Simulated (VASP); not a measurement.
# Na (a cell with a defect) in VASP: a series of runs, part 2 of 2

VASP 6.6.1.

### Step 3. Single point, PBEsol

The input, INCAR:

```
SYSTEM = Na
PREC = Accurate
ENCUT = 520
EDIFF = 1E-7
ISMEAR = -1
SIGMA = 0.1
LREAL = Auto
LASPH = .True.
NELM = 60
ALGO = Normal
ISIF = 2
LWAVE = .False.
LCHARG = .False.
GGA = PS
NBANDS = 74
```

The input, KPOINTS:

```
Automatic mesh
0
Gamma
  2 2 2
  0 0 0
```

The input, POSCAR:

```
Na
1.0
    8.4600000000      0.0000000000      0.0000000000
    0.0000000000      8.4600000000      0.0000000000
    0.0000000000      0.0000000000      8.4600000000
Na
17
Direct
   -0.0337470449      0.0448345154      0.0456619385
    0.4840189125      0.0999408983     -0.0471749409
    0.0103073286      0.5008510638     -0.0540661939
   -0.1007565012     -0.0392080378      0.4240661939
    0.2197044917      0.2655791962      0.2997044917
    0.5014302600      0.4727186761      0.0707328605
    0.5479432624     -0.0708156028      0.4712174941
    0.7396690307      0.2911347518      0.2645981087
   -0.0198345154      0.5536170213      0.5002482270
    0.2476004728      0.7526241135      0.2694326241
    0.2628132388      0.3484869976      0.7273995272
    0.5906619385      0.5165248227      0.5349527187
    0.7866548463      0.6953546099      0.1885342790
    0.8211347518      0.2508037825      0.7849408983
    0.2712884161      0.7206737589      0.8373522459
    0.7690425532      0.8126595745      0.7697399527
    0.1329078014     -0.0398936170      0.6724586288
```

Potentials or basis: VASP PAW PBE potentials, release 64 (Na_pv).

Started as:

```
cat potpaw_PBE.64/Na_pv/POTCAR > POTCAR
mpirun -np 1 vasp_std > vasp.out
```

OUTCAR:

```text
SYSTEM = Na
   PREC = Accurate
   ENCUT = 520
   EDIFF = 1E-7
   ISMEAR = -1
   LREAL = Auto
   LASPH = .True.
   NELM = 60
   ISIF = 2
   GGA = PS

 ion  position               nearest neighbor table
   1  0.966  0.045  0.046-
   2  0.484  0.100  0.953-
   3  0.010  0.501  0.946-
   4  0.899  0.961  0.424-
   5  0.220  0.266  0.300-
   6  0.501  0.473  0.071-
   7  0.548  0.929  0.471-
   8  0.740  0.291  0.265-
   9  0.980  0.554  0.500-
  10  0.248  0.753  0.269-
  11  0.263  0.348  0.727-
  12  0.591  0.517  0.535-
  13  0.787  0.695  0.189-
  14  0.821  0.251  0.785-
  15  0.271  0.721  0.837-  17 2.72
  16  0.769  0.813  0.770-
  17  0.133  0.960  0.672-  15 2.72

  LATTYP: Found a simple cubic cell.
 ALAT       =     8.4600000000

  Lattice vectors:

 A1 = (   8.4600000000,   0.0000000000,   0.0000000000)
 A2 = (   0.0000000000,   8.4600000000,   0.0000000000)
 A3 = (   0.0000000000,   0.0000000000,   8.4600000000)

Analysis of symmetry for initial positions (statically):
=====================================================================
 Subroutine PRICEL returns:
 Original cell was already a primitive cell.

 Routine SETGRP: Setting up the symmetry group for a
 simple cubic supercell.

 Subroutine GETGRP returns: Found  1 space group operations
 (whereof  1 operations were pure point group operations)
 out of a pool of 48 trial point group operations.

The static configuration has the point symmetry C_1 .

Analysis of symmetry for dynamics (positions and initial velocities):
[... 139 lines left out ...]
   ISMEAR =    -1;   SIGMA  =   0.10  broadening in eV -4-tet -1-fermi 0-gaus
   EFERMI_NEDOS =   21; number of points for ismear=-14 and -15
   IALGO  =     38    algorithm
   IMIX   =      4    mixing-type and parameters
     AMIX     =   0.40;   BMIX     =  1.00
     AMIX_MAG =   1.60;   BMIX_MAG =  1.00
  volume/ion in A,a.u.               =      35.62       240.36
  Fermi-wavevector in a.u.,A,eV,Ry     =   0.951817  1.798673 12.326274  0.905956
  Thomas-Fermi vector in A             =   2.080322
   LORBIT       =      0    0 simple, 1 ext, 2 COOP (PROOUT), +10 PAW based schemes
   GGA     = PS    functional components
   LHFCALC =     F    Hartree Fock is set to
   AEXX    =    0.0000 exact exchange contribution
   IVDW    =     0    specifies the selected vdW correction
   LEPSILON=     F    determine dielectric tensor
   LRPA    =     F    only Hartree local field effects (RPA)
 non-spin polarized calculation
  energy-cutoff  :      520.00
  volume of cell :      605.50
 maximum number of plane-waves:     16384
 NGX is ok and might be reduce to    64

 number of electron     119.0000005 magnetization

 Free energy of the ion-electron system (eV)
  ---------------------------------------------------
  ext. energy  EPLUGINS =         0.00000000
  ---------------------------------------------------
  free energy    TOTEN  =       -22.14308719 eV

  energy without entropy =      -21.77620237  energy(sigma->0) =      -21.95964478

 E-fermi :   0.2160     XC(G=0):  -6.5832

 val. band max:        0.1974161887   @ k =   0.0000   0.5000   0.5000
 cond. band min:       0.2421565575   @ k =   0.5000   0.5000   0.0000
 fundamental gap:      0.0447403688
 Fermi energy:         0.2160412275

 k-point     1 :       0.0000    0.0000    0.0000
  band No.  band energies     occupation
      1     -24.7364      2.00000
      2     -24.6283      2.00000
      3     -24.6169      2.00000
      4     -24.6104      2.00000
      5     -24.5997      2.00000
      6     -24.5845      2.00000
[... 581 lines left out ...]
     70       2.6328      0.00000
     71       2.7044      0.00000
 [bands above 71 left out]

------------------------ aborting loop because EDIFF is reached ----------------------------------------

  FORCE on cell =-STRESS in cart. coord.  units (eV):
  Direction    XX          YY          ZZ          XY          YZ          ZX
  --------------------------------------------------------------------------------------
  -------------------------------------------------------------------------------------
  Total        3.6129940      3.8273056      2.9439796     -0.0689635     -0.2532706      1.4697938
  in kB        9.5601945     10.1272758      7.7899432     -0.1824814     -0.6701689      3.8891607
  external PRESSURE =       9.1591378 kB  Pullay stress =       0.0000000 kB

 VOLUME and BASIS-vectors are now :
 -----------------------------------------------------------------------------
  energy-cutoff  :      520.00
  volume of cell :      605.50
      direct lattice vectors                 reciprocal lattice vectors
     8.460000000  0.000000000  0.000000000     0.118203310  0.000000000  0.000000000
     0.000000000  8.460000000  0.000000000     0.000000000  0.118203310  0.000000000
     0.000000000  0.000000000  8.460000000     0.000000000  0.000000000  0.118203310

 POSITION                                       TOTAL-FORCE (eV/Angst)
 -----------------------------------------------------------------------------------
      8.17450      0.37930      0.38630         0.264790     -0.153788      0.023697
      4.09480      0.84550      8.06090        -0.034849     -0.326156      0.102781
      0.08720      4.23720      8.00260        -0.121799      0.064907      0.418772
      7.60760      8.12830      3.58760         0.143827      0.206409     -0.110864
      1.85870      2.24680      2.53550         0.002182     -0.033954     -0.001159
      4.24210      3.99920      0.59840        -0.175508      0.216992     -0.267736
[... 9 lines left out ...]
      6.50610      6.87510      6.51200        -0.067602     -0.194158      0.235269
      1.12440      8.12250      5.68900         0.104480      0.427959     -0.116716
 -----------------------------------------------------------------------------------
    total drift:                                0.000810     -0.000930      0.001999

  FREE ENERGIE OF THE ION-ELECTRON SYSTEM (eV)
  ---------------------------------------------------
  free  energy   TOTEN  =       -22.1430871856 eV

  energy  without entropy=      -21.7762023662  energy(sigma->0) =      -21.95964478
```

It took 13 min on 1 thread of Intel Xeon 8481C, shared host; peak memory 0.63 GiB.

What came out:

- Free energy: -22.1431 eV
- Pressure: 0.9 GPa
- Largest force: 0.530 eV/Å
- Band gap on the k mesh: zero (an odd number of electrons rules out a gap without spin polarisation)

Forces in eV/Å, atoms in the order of the input:
```
Na   0.265 -0.154  0.024
Na  -0.035 -0.326  0.103
Na  -0.122  0.065  0.419
Na   0.144  0.206 -0.111
Na   0.002 -0.034 -0.001
Na  -0.176  0.217 -0.268
Na  -0.387  0.223  0.025
Na   0.226 -0.233  0.073
Na   0.143 -0.039  0.142
Na  -0.042 -0.004 -0.054
Na   0.101 -0.236 -0.170
Na  -0.255  0.046  0.111
Na  -0.095  0.136 -0.092
Na  -0.275 -0.022 -0.453
Na   0.470 -0.078  0.135
Na  -0.068 -0.194  0.235
Na   0.104  0.428 -0.117
```

Levels at points of the mesh, in eV from the Fermi level:
| k point | band 57 | band 58 | band 59 | band 60 | band 61 | band 62 |
| --- | --- | --- | --- | --- | --- | --- |
| (0.00, 0.00, 0.00) | -0.90 | -0.86 | 0.70 | 0.77 | 0.83 | 0.86 |
| (0.50, 0.00, 0.00) | -0.52 | -0.48 | -0.42 | -0.31 | -0.20 | 1.16 |
| (0.00, 0.50, 0.00) | -0.48 | -0.47 | -0.44 | -0.39 | -0.31 | 1.26 |
| (0.00, 0.00, 0.50) | -0.55 | -0.46 | -0.43 | -0.40 | -0.31 | 1.26 |
| (0.50, 0.50, 0.00) | -0.12 | -0.08 | -0.02 | 0.03 | 0.09 | 0.17 |
| (0.00, 0.50, 0.50) | -0.09 | -0.05 | -0.02 | 0.05 | 0.09 | 0.13 |
| (0.50, 0.00, 0.50) | -0.12 | -0.10 | -0.08 | 0.07 | 0.13 | 0.16 |
| (0.50, 0.50, 0.50) | -1.45 | -1.36 | -1.25 | 1.94 | 2.04 | 2.07 |

Caveat: the k points lie up to 0.37 Å⁻¹ apart, too coarse for converged energies and pressures of a metal; the PAW data sets were made with another functional, which shifts forces and pressure a little.

The gap in the log of VASP goes by the Fermi energy; the results here count the filled bands.